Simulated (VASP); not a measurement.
# InAs in VASP: a series of runs, part 2 of 2

VASP 6.6.1.

## Step 4: Single point, PBE+D3(BJ) (layers slid over each other)

File INCAR:

```
SYSTEM = InAs
  PREC = Accurate
  ENCUT = 400
  EDIFF = 1E-6
  ISMEAR = 0
  SIGMA = 0.05
  LREAL = .FALSE.
  LASPH = .TRUE.
  NELM = 120
  ALGO = Normal
  ISIF = 2
  LWAVE = .FALSE.
  LCHARG = .TRUE.
  LDIPOL = .TRUE.
  IDIPOL = 3
  DIPOL = 0.5 0.5 0.384
  GGA = PE
  IVDW = 12
  LELF = .TRUE.
  LVHAR = .TRUE.
  LVACPOTAV = .TRUE.
  NBANDS = 26
  GGA_COMPAT = .FALSE.
  NELMDL = -8
```

File KPOINTS:

```
Automatic mesh
0
G
  6 6 1
  0 0 0
```

File POSCAR:

```
InAs
1.0
    4.3353545871      0.0000000000      0.0000000000
   -2.1676772936      3.7545272069      0.0000000000
    0.0000000000      0.0000000000     18.8390631830
In As
2 2
Direct
    0.3333333333      0.6666666667      0.2744049182
    0.4444444444      1.8888888889      0.5297006059
    0.6666666667      0.3333333333      0.2388653807
    0.7777777778      1.5555555556      0.4941610685
```

Potentials or basis: VASP PAW PBE potentials, release 64 (In_d, As).

Command:

```console
> cat potpaw_PBE.64/In_d/POTCAR potpaw_PBE.64/As/POTCAR > POTCAR
> mpirun -np 1 vasp_std > vasp.out
```

OUTCAR:

```text
SYSTEM = InAs
   PREC = Accurate
   ENCUT = 400
   EDIFF = 1E-6
   ISMEAR = 0
   LREAL = .FALSE.
   LASPH = .TRUE.
   NELM = 120
   ISIF = 2
   GGA = PE
   IVDW = 12
   NELMDL = -8
 IVDW          = 12

 ion  position               nearest neighbor table
   1  0.333  0.667  0.274-   3 2.59   3 2.59   3 2.59
   2  0.444  0.889  0.530-   4 2.59   4 2.59   4 2.59
   3  0.667  0.333  0.239-   1 2.59   1 2.59   1 2.59
   4  0.778  0.556  0.494-   2 2.59   2 2.59   2 2.59

  LATTYP: Found a hexagonal cell.
 ALAT       =     4.3353545871
 C/A-ratio  =     4.3454492140

  Lattice vectors:

 A1 = (   4.3353545871,   0.0000000000,   0.0000000000)
 A2 = (  -2.1676772936,   3.7545272069,   0.0000000000)
 A3 = (   0.0000000000,   0.0000000000,  18.8390631830)

Analysis of symmetry for initial positions (statically):
=====================================================================
 Subroutine PRICEL returns:
 Original cell was already a primitive cell.

 Routine SETGRP: Setting up the symmetry group for a
 hexagonal supercell.

 Subroutine GETGRP returns: Found  2 space group operations
 (whereof  2 operations were pure point group operations)
 out of a pool of 24 trial point group operations.

The static configuration has the point symmetry C_1h.

Analysis of symmetry for dynamics (positions and initial velocities):
=====================================================================
 Subroutine PRICEL returns:
 Original cell was already a primitive cell.

 Routine SETGRP: Setting up the symmetry group for a
 hexagonal supercell.

 Subroutine GETGRP returns: Found  2 space group operations
 (whereof  2 operations were pure point group operations)
 out of a pool of 24 trial point group operations.

The dynamic configuration has the point symmetry C_1h.

 Subroutine INISYM returns: Found  2 space group operations
 (whereof  2 operations are pure point group operations),
 and found     1 'primitive' translations

[... 107 lines left out ...]
  volume/ion in A,a.u.               =      76.66       517.34
  Fermi-wavevector in a.u.,A,eV,Ry     =   0.801609  1.514821  8.742791  0.642577
  Thomas-Fermi vector in A             =   1.909129
   LORBIT       =      0    0 simple, 1 ext, 2 COOP (PROOUT), +10 PAW based schemes
   GGA     = PE    functional components
   LHFCALC =     F    Hartree Fock is set to
   AEXX    =    0.0000 exact exchange contribution
   IVDW    =    12    specifies the selected vdW correction
   LEPSILON=     F    determine dielectric tensor
   LRPA    =     F    only Hartree local field effects (RPA)
 non-spin polarized calculation
 Gauss-broadening in eV      SIGMA  =   0.05
  energy-cutoff  :      400.00
  volume of cell :      306.65
 maximum number of plane-waves:      5613
   NGX = 15   NGY = 15   NGZ = 61

 number of electron      36.0000000 magnetization

 dipolmoment           0.000000      0.000000     -0.152592 electrons x Angstroem

 Free energy of the ion-electron system (eV)
  ---------------------------------------------------
  ext. energy  EPLUGINS =         0.00000000
  ---------------------------------------------------
  free energy    TOTEN  =       -13.81642722 eV

  energy without entropy =      -13.81555670  energy(sigma->0) =      -13.81599196

 E-fermi :  -1.3091     XC(G=0):  -4.2162

 val. band max:       -1.3753465443   @ k =   0.0000   0.0000   0.0000
 cond. band min:      -1.2658300570   @ k =   0.0000   0.0000   0.0000
 fundamental gap:      0.1095164874
 Fermi energy:        -1.3090705651

 k-point     1 :       0.0000    0.0000    0.0000
  band No.  band energies     occupation
      1     -16.2151      2.00000
      2     -16.1015      2.00000
      3     -16.1008      2.00000
      4     -16.0163      2.00000
      5     -16.0149      2.00000
      6     -15.4677      2.00000
[... 366 lines left out ...]
     25       4.3643      0.00000
     26       5.0743      0.00000

------------------------ aborting loop because EDIFF is reached ----------------------------------------

 Edisp (eV)   -0.68938

 E8    (eV) :    -0.3269

  FORCE on cell =-STRESS in cart. coord.  units (eV):
  Direction    XX          YY          ZZ          XY          YZ          ZX
  --------------------------------------------------------------------------------------
  -------------------------------------------------------------------------------------
  Total      -0.10218    -0.01446    -0.42123     0.00000     0.11350    -0.00000
  in kB      -0.53386    -0.07557    -2.20084     0.00000     0.59301    -0.00000
  external pressure =       -0.94 kB  Pullay stress =        0.00 kB

 VOLUME and BASIS-vectors are now :
 -----------------------------------------------------------------------------
  energy-cutoff  :      400.00
  volume of cell :      306.65
      direct lattice vectors                 reciprocal lattice vectors
     4.335354587  0.000000000  0.000000000     0.230661640  0.133172560  0.000000000
    -2.167677294  3.754527207  0.000000000     0.000000000  0.266345120  0.000000000
     0.000000000  0.000000000 18.839063183     0.000000000  0.000000000  0.053081196

 POSITION                                       TOTAL-FORCE (eV/Angst)
 -----------------------------------------------------------------------------------
     -0.00000      2.50302      5.16953        -0.000000      0.000518      0.101037
     -0.00000      3.33736      9.97906         0.000000     -0.001619     -0.001998
      2.16768      1.25151      4.50000         0.000000     -0.024467     -0.010064
      2.16768      2.08585      9.30953        -0.000000      0.025568     -0.088975
 -----------------------------------------------------------------------------------
    total drift:                               -0.000000      0.000208     -0.001166

  FREE ENERGIE OF THE ION-ELECTRON SYSTEM (eV)
  ---------------------------------------------------
  free  energy   TOTEN  =       -14.5058064551 eV

  energy  without entropy=      -14.5049359396  energy(sigma->0) =      -14.50537120

 vacuum level on the upper side and lower side of the slab         2.402         4.098
```

stdout:

```text
POSCAR found type information on POSCAR InAs
 POSCAR found :  2 types and       4 ions
 scaLAPACK will be used
 LDA part: xc-table for (Slater+PW92), standard interpolation
 POSCAR, INCAR and KPOINTS ok, starting setup
 FFT: planning ... GRIDC
 FFT: planning ... GRID_SOFT
 FFT: planning ... GRID
 WAVECAR not read
 entering main loop
 -----------------------------------------------------------------------------
|                                                                             |
|           W    W    AA    RRRRR   N    N  II  N    N   GGGG   !!!           |
|           W    W   A  A   R    R  NN   N  II  NN   N  G    G  !!!           |
|           W    W  A    A  R    R  N N  N  II  N N  N  G       !!!           |
|           W WW W  AAAAAA  RRRRR   N  N N  II  N  N N  G  GGG   !            |
|           WW  WW  A    A  R   R   N   NN  II  N   NN  G    G                |
|           W    W  A    A  R    R  N    N  II  N    N   GGGG   !!!           |
|                                                                             |
|     Did not find any points to average over, which means that no vacuum     |
|     field-free region was found. Please increase the size of  your cell     |
|     in the dimension of the dipole correction to obtain accurate            |
|     workfunction values.                                                    |
|                                                                             |
 -----------------------------------------------------------------------------
```

Run time: 2.1 min. Hardware: 1 thread of Intel Xeon 8481C, shared host; peak memory 0.34 GiB.

Results:

```yaml
Free_energy: -14.5058 eV
Largest_force: 0.101 eV/Å
Band_gap_on_the_k_mesh: 0.11 eV
Dispersion_energy_per_atom: -0.172 eV
```

Forces on the atoms (eV/Å):
```
In   0.000  0.001  0.101
In   0.000 -0.002 -0.002
As   0.000 -0.024 -0.010
As   0.000  0.026 -0.089
```

Caveat: the cell differs from its parent crystal (layers slid over each other); semilocal functionals underestimate gaps, and a narrow one can read as zero; spin-orbit coupling is left out, which moves the levels of the heavy elements.

## Step 5: Overview

| cell | gap on the mesh (eV) | largest force (eV/Å) |
| --- | --- | --- |
| as given, atomic positions A | 0.07 | 0.19 |
| as given, atomic positions B | 0.10 | 0.14 |
| as given, atomic positions C | 0.11 | 0.10 |

Alike in all rows: task single point; level PBE+D3(BJ); potentials or basis VASP PAW PBE potentials, release 64 (In_d, As); no spin polarisation; k mesh 6 × 6 × 1; cutoff (eV) 400; smearing gaussian 0.05 eV.

Caveats: semilocal functionals underestimate gaps, and a narrow one can read as zero; spin-orbit coupling is left out, which moves the levels of the heavy elements.

Absolute energies hang on the potentials; compare differences alone.
